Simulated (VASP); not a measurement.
# B7As8 (a cell with a defect) in VASP: a series of runs

Runs on B7As8 (a cell with a defect). Level: LDA. Tasks: single point.

All numbers are computed with VASP 6.6.1; they aren't measurements. Logs are shortened: lines on timing, memory, paths and dates and some standing lists are left out, and cuts for length are marked.

**1. The cell of the first run**

The cell holds a defect, 15 atoms: a = 6.692 Å, b = 6.692 Å, c = 6.692 Å, α = 60.00°, β = 60.00°, γ = 60.00°.

**2. Single point, LDA**

The input, INCAR:

```
SYSTEM = B7As8
PREC     = Accurate       ! precision mode
ENCUT    = 520            ! plane-wave cutoff, eV
EDIFF    = 1E-7           ! SCF threshold, eV
ISMEAR   = 0              ! smearing method
SIGMA    = 0.1            ! smearing width, eV
LREAL    = Auto         
LASPH    = .True.         ! aspherical terms in the spheres
NELM     = 100            ! most SCF steps
ALGO     = Normal         ! electronic algorithm
ISIF     = 2              ! what is computed and relaxed
LWAVE    = .False.        ! write WAVECAR
LCHARG   = .True.         ! write CHGCAR
GGA      = CA             ! functional
LELF     = .True.         ! ELF
LVHAR    = .True.       
NBANDS   = 44             ! bands
```

The input, KPOINTS:

```
regular mesh
0
Gamma
  3 3 3
  0 0 0
```

The input, POSCAR:

```
B7As8
1.0
    0.0000000000      4.7318640000      4.7318640000
    4.7318640000      0.0000000000      4.7318640000
    4.7318640000      4.7318640000      0.0000000000
B As
7 8
Direct
    0.0081618998      0.0200060695     -0.0116007138
   -0.0031965204     -0.0219815067      0.5119535346
   -0.0078226044      0.4892690280      0.0796332059
    0.5036025972      0.0006783796      0.0018825562
    0.5021880384     -0.0008217692      0.4897003591
    0.5229767804      0.5052078843     -0.0117095504
    0.4809724033      0.4938461883      0.5118701636
    0.1278339783      0.1252950212      0.1392736562
    0.1250319113      0.1236178808      0.6158697714
    0.1490501418      0.6460902088      0.1174461058
    0.1061529875      0.6031816426      0.6454446916
    0.6341590756      0.1312031580      0.1149290216
    0.6208398001      0.1178794445      0.6268642759
    0.6282188161      0.6249061681      0.1391884889
    0.6266701663      0.6220161864      0.6157452961
```

Potentials or basis: VASP PAW LDA potentials, release 64 (B, As).

On the command line:

```
> cat potpaw_LDA.64/B/POTCAR potpaw_LDA.64/As/POTCAR > POTCAR
> mpirun -np 1 vasp_std > vasp.out
```

OUTCAR:

```text
SYSTEM = B7As8
   PREC = Accurate
   ENCUT = 520
   EDIFF = 1E-7
   ISMEAR = 0
   LREAL = Auto
   LASPH = .True.
   NELM = 100
   ISIF = 2
   GGA = CA

 ion  position               nearest neighbor table
   1  0.008  0.020  0.988-   9 2.04  12 2.05  10 2.05   8 2.06
   2  0.997  0.978  0.512-   8 2.04  11 2.05  13 2.06   9 2.07
   3  0.992  0.489  0.080-  10 1.97   8 2.02  14 2.02  11 2.40
   4  0.504  0.001  0.002-  12 2.05  13 2.05  14 2.05   8 2.05
   5  0.502  0.999  0.490-  13 2.05  12 2.05   9 2.06  15 2.06
   6  0.523  0.505  0.988-  15 2.04  12 2.05  10 2.05  14 2.06
   7  0.481  0.494  0.512-  14 2.04  11 2.05  13 2.06  15 2.07
   8  0.128  0.125  0.139-   3 2.02   2 2.04   4 2.05   1 2.06
   9  0.125  0.124  0.616-   1 2.04   5 2.06   2 2.07
  10  0.149  0.646  0.117-   3 1.97   1 2.05   6 2.05
  11  0.106  0.603  0.645-   7 2.05   2 2.05   3 2.40
  12  0.634  0.131  0.115-   1 2.05   6 2.05   4 2.05   5 2.05
  13  0.621  0.118  0.627-   5 2.05   4 2.05   2 2.06   7 2.06
  14  0.628  0.625  0.139-   3 2.02   7 2.04   4 2.05   6 2.06
  15  0.627  0.622  0.616-   6 2.04   5 2.06   7 2.07

  LATTYP: Found a face centered cubic cell.
 ALAT       =     9.4637280000

  Lattice vectors:

 A1 = (   0.0000000000,   4.7318640000,   4.7318640000)
 A2 = (   4.7318640000,   0.0000000000,   4.7318640000)
 A3 = (   4.7318640000,   4.7318640000,   0.0000000000)

Analysis of symmetry for initial positions (statically):
=====================================================================
 Subroutine PRICEL returns:
 Original cell was already a primitive cell.

 Routine SETGRP: Setting up the symmetry group for a
 face centered cubic supercell.

 Subroutine GETGRP returns: Found  1 space group operations
 (whereof  1 operations were pure point group operations)
 out of a pool of 48 trial point group operations.

The static configuration has the point symmetry C_1 .

Analysis of symmetry for dynamics (positions and initial velocities):
=====================================================================
 Subroutine PRICEL returns:
 Original cell was already a primitive cell.

 Routine SETGRP: Setting up the symmetry group for a
[... 131 lines left out ...]
   PSTRESS=    0.0 pullay stress
   NELECT =      61.0000    total number of electrons
   NUPDOWN=      -1.0000    fix difference up-down
   EMIN   =  10.00;   EMAX   =-10.00  energy-range for DOS
   EFERMI =   0.00;   METHOD = LEGACY
   ISMEAR =     0;   SIGMA  =   0.10  broadening in eV -4-tet -1-fermi 0-gaus
   EFERMI_NEDOS =   21; number of points for ismear=-14 and -15
   IALGO  =     38    algorithm
   IMIX   =      4    mixing-type and parameters
     AMIX     =   0.40;   BMIX     =  1.00
     AMIX_MAG =   1.60;   BMIX_MAG =  1.00
  volume/ion in A,a.u.               =      14.13        95.33
  Fermi-wavevector in a.u.,A,eV,Ry     =   1.080959  2.042716 15.898029  1.168472
  Thomas-Fermi vector in A             =   2.216963
   LORBIT       =      0    0 simple, 1 ext, 2 COOP (PROOUT), +10 PAW based schemes
   GGA     = CA    functional components
   LHFCALC =     F    Hartree Fock is set to
   AEXX    =    0.0000 exact exchange contribution
   IVDW    =     0    specifies the selected vdW correction
   LEPSILON=     F    determine dielectric tensor
   LRPA    =     F    only Hartree local field effects (RPA)
 non-spin polarized calculation
 Gauss-broadening in eV      SIGMA  =   0.10
  energy-cutoff  :      520.00
  volume of cell :      211.90
 maximum number of plane-waves:      5769
 NGX is ok and might be reduce to    50

 number of electron      61.0000000 magnetization

 Free energy of the ion-electron system (eV)
  ---------------------------------------------------
  ext. energy  EPLUGINS =         0.00000000
  ---------------------------------------------------
  free energy    TOTEN  =       -93.49149940 eV

  energy without entropy =      -93.47769734  energy(sigma->0) =      -93.48459837

 E-fermi :   6.2194     XC(G=0): -10.7510

 val. band max:        5.5623995666   @ k =   0.0000  -0.3333   0.3333
 cond. band min:       6.2260176108   @ k =   0.3333   0.0000   0.3333
 fundamental gap:      0.6636180443
 Fermi energy:         6.2194305865

 k-point     1 :       0.0000    0.0000    0.0000
  band No.  band energies     occupation
      1      -9.3635      2.00000
      2      -6.5606      2.00000
      3      -6.5406      2.00000
      4      -6.4626      2.00000
      5      -6.0767      2.00000
      6      -5.1327      2.00000
[... 619 lines left out ...]
     41      10.9872      0.00000
     42      11.1010      0.00000
 [bands above 42 left out]

------------------------ aborting loop because EDIFF is reached ----------------------------------------

  FORCE on cell =-STRESS in cart. coord.  units (eV):
  Direction    XX          YY          ZZ          XY          YZ          ZX
  --------------------------------------------------------------------------------------
  -------------------------------------------------------------------------------------
  Total       -1.9959321     -1.9991941      0.2773068     -0.9932483     -0.4707056     -0.4753752
  in kB      -15.0914023    -15.1160662      2.0967391     -7.5100298     -3.5590424     -3.5943501
  external PRESSURE =      -9.3702431 kB  Pullay stress =       0.0000000 kB

 VOLUME and BASIS-vectors are now :
 -----------------------------------------------------------------------------
  energy-cutoff  :      520.00
  volume of cell :      211.90
      direct lattice vectors                 reciprocal lattice vectors
     0.000000000  4.731864000  4.731864000    -0.105666604  0.105666604  0.105666604
     4.731864000  0.000000000  4.731864000     0.105666604 -0.105666604  0.105666604
     4.731864000  4.731864000  0.000000000     0.105666604  0.105666604 -0.105666604

 POSITION                                       TOTAL-FORCE (eV/Angst)
 -----------------------------------------------------------------------------------
      4.77164      4.71559      0.13329         0.001197      0.158998     -0.180709
      7.05034      7.13923      9.34459         0.193476      0.041825      0.152701
      2.69197      5.07166      7.01000        -1.497429     -1.495515      0.737675
      0.01212      2.39189      2.38619         0.029603      0.031943     -0.017775
      7.04517      4.69348      7.10426         0.100166      0.101313     -0.044692
      7.06703      7.15111      4.86523         0.158644      0.003323     -0.180055
      4.75891      4.69800      4.61271         0.041118      0.195148      0.152440
      1.25190      1.26392      1.19777        -0.106215      0.049732     -0.092684
      3.49915      3.50585      1.17658         0.199297      0.189134      0.006436
      3.61295      1.26102      3.76250         0.121982      0.117329     -0.513487
      5.90833      3.55646      3.35648         0.373034      0.372163      0.086423
      1.16466      3.54458      3.62159         0.065593      0.061179     -0.064566
      3.52403      5.90397      3.49552         0.076454      0.081946      0.046954
      3.61559      3.63127      5.92962         0.054424     -0.108648     -0.093163
      5.85692      5.87894      5.90861         0.188655      0.200129      0.004501
 -----------------------------------------------------------------------------------
    total drift:                                0.000432     -0.021197      0.030800

  FREE ENERGIE OF THE ION-ELECTRON SYSTEM (eV)
  ---------------------------------------------------
  free  energy   TOTEN  =       -93.4914993984 eV

  energy  without entropy=      -93.4776973447  energy(sigma->0) =      -93.48459837
```

It took 1.9 min on 1 thread of Intel Xeon 6975P-C (Granite Rapids), shared host; peak memory 0.3 GiB.

Results:

```yaml
Free_energy: -93.4915 eV
Pressure: -0.9 GPa
Largest_force: 2.241 eV/Å
Band_gap_on_the_k_mesh: zero (an odd number of electrons rules out a gap without spin polarisation)
```

Forces on the atoms (eV/Å):
```
B    0.001  0.159 -0.181
B    0.193  0.042  0.153
B   -1.497 -1.496  0.738
B    0.030  0.032 -0.018
B    0.100  0.101 -0.045
B    0.159  0.003 -0.180
B    0.041  0.195  0.152
As  -0.106  0.050 -0.093
As   0.199  0.189  0.006
As   0.122  0.117 -0.513
As   0.373  0.372  0.086
As   0.066  0.061 -0.065
As   0.076  0.082  0.047
As   0.054 -0.109 -0.093
As   0.189  0.200  0.005
```

Stress tensor (GPa, compression positive):
```
-1.51 -0.75 -0.36
-0.75 -1.51 -0.36
-0.36 -0.36  0.21
```

Caveat: the k points lie up to 0.38 Å⁻¹ apart, too coarse for converged energies and pressures of a metal; an odd number of electrons without spin polarisation forces a metal; a magnetic or distorted state may lie lower.

**3. Single point, LDA**

The input, INCAR:

```
SYSTEM = B7As8
ALGO = Normal
EDIFF = 1E-7
ENCUT = 520
ISIF = 2
ISMEAR = 0
LASPH = .TRUE.
LCHARG = .FALSE.
LREAL = Auto
LWAVE = .FALSE.
NBANDS = 44
NELM = 80
PREC = Accurate
SIGMA = 0.1
```

The input, KPOINTS:

```
k-points
0
G
  3 3 3
  0 0 0
```

The input, POSCAR:

```
B7As8
1.0
    0.0000000000      4.7318640000      4.7318640000
    4.7318640000      0.0000000000      4.7318640000
    4.7318640000      4.7318640000      0.0000000000
B As
7 8
Direct
    0.0087664185      0.0299517273     -0.0160174722
   -0.0032999680     -0.0306431039      0.5155401761
   -0.0281372203      0.4689643447      0.1878474318
    0.5041238506      0.0011863190      0.0051412086
    0.5031506611      0.0000740723      0.4886149517
    0.5329619575      0.5057707703     -0.0161869614
    0.4723476837      0.4937029044      0.5154114742
    0.1264434058      0.1323199483      0.1430989986
    0.1246825775      0.1252612078      0.6099070049
    0.1631339151      0.6601331949      0.1040121821
    0.1021866858      0.5991785690      0.6339849370
    0.6359448412      0.1329498270      0.1146342118
    0.6196471412      0.1166466323      0.6296970919
    0.6352546269      0.6235066139      0.1429513824
    0.6284027817      0.6215906670      0.6096993701
```

Potentials or basis: VASP PAW LDA potentials, release 64 (B, As).

On the command line:

```
> cat potpaw_LDA.64/B/POTCAR potpaw_LDA.64/As/POTCAR > POTCAR
> mpirun -np 1 vasp_std > vasp.out
```

It took 1.9 min on 1 thread of Intel Xeon 6975P-C (Granite Rapids), shared host; peak memory 0.3 GiB.

The run converged. Its results:

* Free energy: -91.9514 eV
* Pressure: -0.8 GPa
* Largest force: 1.846 eV/Å
* Band gap on the k mesh: zero (an odd number of electrons rules out a gap without spin polarisation)

Forces on the atoms (eV/Å):
```
B    0.101  0.143 -0.074
B    0.093  0.008  0.089
B   -1.285 -1.289  0.309
B    0.040  0.039  0.009
B    0.087  0.086 -0.040
B    0.147  0.101 -0.073
B    0.009  0.093  0.088
As   0.014  0.072  0.033
As   0.175  0.263 -0.093
As   0.353  0.359 -0.242
As  -0.189 -0.185  0.037
As   0.062  0.060 -0.018
As   0.052  0.057  0.039
As   0.074  0.019  0.031
As   0.266  0.174 -0.094
```

Stress tensor (GPa, compression positive):
```
-2.54 -1.05 -0.55
-1.05 -2.52 -0.55
-0.55 -0.55  2.50
```

Levels at points of the mesh, in eV from the Fermi level:
| k point | band 29 | band 30 | band 31 | band 32 | band 33 | band 34 |
| --- | --- | --- | --- | --- | --- | --- |
| (0.00, 0.00, 0.00) | -0.34 | 0.07 | 0.58 | 0.84 | 1.45 | 1.57 |

Caveat: the k points lie up to 0.38 Å⁻¹ apart, too coarse for converged energies and pressures of a metal; an odd number of electrons without spin polarisation forces a metal; a magnetic or distorted state may lie lower.

**4. Single point, LDA**

The input, INCAR:

```
PREC = Accurate ; ENCUT = 520
EDIFF = 1E-6 ; ISMEAR = 0
SIGMA = 0.1 ; LREAL = Auto
LASPH = T ; NELM = 80
ALGO = Normal ; ISIF = 2
LWAVE = F ; LCHARG = T
LELF = T ; LVHAR = T
NBANDS = 44
```

The input, KPOINTS:

```
Automatic mesh
0
Gamma
  3 3 3
```

The input, POSCAR:

```
B7As8
1.0
    0.0000000000      4.7318640000      4.7318640000
    4.7318640000      0.0000000000      4.7318640000
    4.7318640000      4.7318640000      0.0000000000
B As
7 8
Direct
    0.0090804596      0.0297752640     -0.0224665164
   -0.0033325134     -0.0302867961      0.5195016171
   -0.0279267325      0.4688696674      0.3705542890
    0.5030743698      0.0000698456      0.0087061885
    0.5045024540      0.0013548572      0.4896607341
    0.5328439279      0.5060003838     -0.0226211066
    0.4727920118      0.4935952301      0.5193683715
    0.1247704921      0.1237685614      0.1414398216
    0.1267049307      0.1336461699      0.5982708928
    0.1626522867      0.6595841512      0.0681563333
    0.1026573249      0.5995834834      0.6707710746
    0.6361261651      0.1330489422      0.1166194760
    0.6197164585      0.1166386016      0.6346503196
    0.6266966887      0.6217867842      0.1412896694
    0.6367907024      0.6235580735      0.5981247559
```

On the command line:

```
> cat potpaw_LDA.64/B/POTCAR potpaw_LDA.64/As/POTCAR > POTCAR
> mpirun -np 1 vasp_std > vasp.out
```

Run time: 98 s. Hardware: 1 thread of Intel Xeon 6975P-C (Granite Rapids), shared host; peak memory 0.3 GiB.

It converged, with:

```yaml
Free_energy: -91.9732 eV
Pressure: -0.9 GPa
Largest_force: 1.809 eV/Å
Band_gap_on_the_k_mesh: zero (an odd number of electrons rules out a gap without spin polarisation)
```

Forces on the atoms (eV/Å):
```
B   -0.144 -0.098 -0.083
B    0.003 -0.090  0.094
B    1.258  1.257  0.331
B   -0.088 -0.088 -0.045
B   -0.041 -0.042  0.014
B   -0.096 -0.145 -0.083
B   -0.088  0.002  0.093
As  -0.278 -0.166 -0.100
As  -0.070 -0.026  0.044
As  -0.376 -0.374 -0.283
As   0.224  0.230  0.045
As  -0.059 -0.061 -0.007
As  -0.057 -0.055  0.036
As  -0.165 -0.276 -0.102
As  -0.023 -0.069  0.047
```

Stress tensor (GPa, compression positive):
```
-2.59 -1.13  0.50
-1.13 -2.58  0.50
 0.50  0.50  2.46
```

Levels at points of the mesh, in eV from the Fermi level:
```csv
k point,band 29,band 30,band 31,band 32,band 33,band 34
"(0.00, 0.00, 0.00)",-0.29,0.04,0.62,0.86,1.50,1.61
```

Caveat: the k points lie up to 0.38 Å⁻¹ apart, too coarse for converged energies and pressures of a metal; an odd number of electrons without spin polarisation forces a metal; a magnetic or distorted state may lie lower.

(Continued in part 2 of 2.)

The gap in the log of VASP goes by the Fermi energy; the results here count the filled bands.